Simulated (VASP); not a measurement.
Input of a VASP 6.6.1 run:

Contents of INCAR:

```
ALGO = Normal
EDIFF = 1E-6
ENCUT = 500
GGA = PE
GGA_COMPAT = False
ISIF = 2
ISMEAR = -1
LASPH = True
LCHARG = False
LREAL = False
LWAVE = False
NBANDS = 18
NELM = 120
PREC = Accurate
SIGMA = 0.05
```

The input KPOINTS:

```
k-points
0
Gamma
  7 7 7
```

POSCAR

```
CsTi
1.0
    0.0000000000      3.0899899741      3.0899899741
    3.0899899741      0.0000000000      3.0899899741
    3.0899899741      3.0899899741      0.0000000000
Cs Ti
1 1
Direct
    0.5000000000      0.5000000000      0.5000000000
    0.0000000000      0.0000000000      0.0000000000
```

Potentials or basis: VASP PAW PBE potentials, release 64 (Cs_sv, Ti_sv).

Run with:

```sh
$ cat potpaw_PBE.64/Cs_sv/POTCAR potpaw_PBE.64/Ti_sv/POTCAR > POTCAR
$ mpirun -np 1 vasp_std > vasp.out
```

**Question.** What does it give for the pressure?

**Answer.** 4.5 GPa.

**Question.** What does it give for the band gap on the k mesh?

**Answer.** Zero (an odd number of electrons rules out a gap without spin polarisation).

Caveat: the cell stands under pressure; spin-orbit coupling is left out, which moves the levels of the heavy elements.

Cost: the PBE single point behind this (2 atoms in its input) took 13 s on one MPI rank of Intel Xeon (Emerald Rapids). The host was shared with other jobs.
